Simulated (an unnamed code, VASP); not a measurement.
**One calculation of AlInAsP3, two programs**

INCAR

```
SYSTEM = AlInAsP3
PREC = Accurate ; ENCUT = 500
EDIFF = 1E-7 ; ISMEAR = 0
SIGMA = 0.1 ; LREAL = .False.
LASPH = .True. ; NELM = 120
ALGO = Normal ; ISIF = 3
LWAVE = .False. ; LCHARG = .False.
GGA = PE ; IBRION = 2
NSW = 90 ; EDIFFG = -0.04
GGA_COMPAT = .False. ; NELMIN = 4
```

File KPOINTS:

```
regular mesh
0
Gamma
  6 6 2
  0 0 0
```

Contents of POSCAR:

```
AlInAsP3
1.0
    4.1694739300      0.0000000000      0.0000000000
   -2.0847369700      3.6108703400      0.0000000000
    0.0000000000      0.0000000000      8.5906001100
Al In P As
1 1 3 1
Direct
    0.0000000000      0.0000000000      0.0000000000
    0.3333333300      0.6666666700      0.0000000000
    0.6666666700      0.3333333300      0.7263691900
    0.6666666700      0.3333333300      0.2736308100
    0.3333333300      0.6666666700      0.5000000000
    0.6666666700      0.3333333300      0.0000000000
```

Input for the unnamed code:

```yaml
crystal:
  lattice:
    - [4.16947393, 0.0, 0.0]
    - [-2.08473697, 3.61087034, 0.0]
    - [0.0, 0.0, 8.59060011]
  atoms:
    - { symbol: Al, position: [0.0, 0.0, 0.0] }
    - { symbol: In, position: [0.33333333, 0.66666667, 0.0] }
    - { symbol: P, position: [0.66666667, 0.33333333, 0.72636919] }
    - { symbol: P, position: [0.66666667, 0.33333333, 0.27363081] }
    - { symbol: P, position: [0.33333333, 0.66666667, 0.5] }
    - { symbol: As, position: [0.66666667, 0.33333333, 0.0] }
basis:
  ecutwfc: 420
kpoints:
  mp_grid: { grid: [6, 6, 2] }
hamiltonian:
  xc: pbe
scf:
  occupations: { method: gaussian, width: 0.1 }
  lower_state_search: "off"
output:
  forces: true
  stress: true
  eigenvalues: true
relax:
  adjacent_minimum: "off"
  f_tol: 0.04
  max_steps: 70
  cell: { stress_tol: 0.4 }
```

Alike in both runs: task relaxation of cell and atoms; functional PBE; k mesh 6 × 6 × 2; occupations gaussian, width 0.1 eV; no spin polarisation.

```csv
,VASP,unnamed code
version,VASP 6.6.1,unnamed code
potentials or method,"VASP PAW PBE potentials, release 64 (Al, In_d, P, As)","scalar-relativistic, plane waves, PAW"
plane-wave cutoff (eV),500,420
valence electrons in the cell,36,46
```

VASP gave:

- gap on the k mesh at the Fermi level, each at its own relaxed structure (eV): none
- relaxed volume (Å³/atom): 24.04
- relaxed length of the cell vector where the two differ most in proportion (Å): 4.762

Estimate the unnamed code's values.

gap on the k mesh at the Fermi level, each at its own relaxed structure (eV): none; relaxed volume (Å³/atom): 23.92; relaxed length of the cell vector where the two differ most in proportion (Å): 4.751.

A gap of «none» marks a metal or a gap that the smearing closes. VASP's potentials hold 36 valence electrons a cell and the unnamed code's 46, so a difference there can come from the potentials and not from the codes.

The k mesh is coarse, so the values compare programs but aren't converged.

Cost of the runs:

- unnamed code: 113 s of wall time on 1 thread of an Intel Xeon at 2.5 GHz (Skylake/Cascade Lake), started by `dft run input.yaml --threads 1 --pin off --max-ram 2560MiB --backend cpu --events-out ev --progress --plain --runs-dir out`.

Each run was timed once on a host shared with other jobs, which can slow it. The unnamed code's time covers its whole relaxation, of 9 steps. The unnamed code was a development build.
